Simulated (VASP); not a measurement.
The system is BN.

```
B N
1.0
     2.49824    0.00000    0.00000
    -1.24912    2.16354    0.00000
     0.00000    0.00000    6.63570
B N
2 2
Cartesian
  0.0000 1.4424 1.6589
  1.2491 0.7212 4.9768
  0.0000 1.4424 4.9768
  1.2491 0.7212 1.6589
```

| Item | Value |
| --- | --- |
| Program | VASP 6.6.1 |
| Task | relaxation of cell and atoms |
| Functional | PBE |
| Potentials or basis | VASP PAW PBE potentials, release 64 (B, N) |
| Cutoff | 600 eV |
| k mesh | 12 × 12 × 4 |
| Occupations | gaussian, width 0.01 eV |
| Spin | no spin polarisation |

At the start: pressure 5.0 GPa; volume 8.97 Å³/atom.

Problem. Where does the relaxation end?

Solution. Over 10 steps the energy falls by 11.6 meV/atom and the volume is 10.44 Å³/atom (+16.4 %); space group P6_3/mmc (No. 194, to 0.1 Å) before and after.

The path:
| step | energy change (eV) | largest force (eV/Å) | pressure (GPa) | volume (Å³) |
| --- | --- | --- | --- | --- |
| 1 | 0.0000 | 0.0000 | 4.98 | 35.87 |
| 2 | 0.0153 | 0.0000 | -6.39 | 37.33 |
| 3 | -0.0092 | 0.0000 | 0.44 | 36.41 |
| 4 | -0.0131 | 0.0000 | 0.40 | 36.66 |
| 5 | -0.0231 | 0.0000 | 0.30 | 37.41 |
| 6 | -0.0367 | 0.0000 | 0.20 | 38.90 |
| 7 | -0.0463 | 0.0000 | 0.10 | 41.89 |
| 8 | -0.0463 | 0.0000 | 0.11 | 41.73 |
| 9 | -0.0453 | 0.0000 | -1.28 | 41.98 |
| 10 | -0.0464 | 0.0000 | 0.00 | 41.75 |

Final structure:
```cif
data_structure
_symmetry_space_group_name_H-M 'P 1'
_symmetry_Int_Tables_number 1
_cell_length_a 2.5123
_cell_length_b 2.5123
_cell_length_c 7.6380
_cell_angle_alpha 90.000
_cell_angle_beta 90.000
_cell_angle_gamma 120.000
_cell_volume 41.75
loop_
_atom_site_label
_atom_site_type_symbol
_atom_site_fract_x
_atom_site_fract_y
_atom_site_fract_z
_atom_site_occupancy
B1 B 0.33333 0.66667 0.25000 1
B2 B 0.66667 0.33333 0.75000 1
N1 N 0.33333 0.66667 0.75000 1
N2 N 0.66667 0.33333 0.25000 1
```

Caveat: the volume moved by over 15 % at a fixed basis, so the end points are rough; this functional lacks dispersion, which binds layers or chains, so the pressure and a relaxed spacing across them are unreliable.

Run time: the PBE cell relaxation behind this (4 atoms in its input) took 2.5 min on one MPI rank of Intel Xeon 8481C. Launch command: `mpirun -np 1 vasp_std > vasp.out`. The host was shared with other jobs.
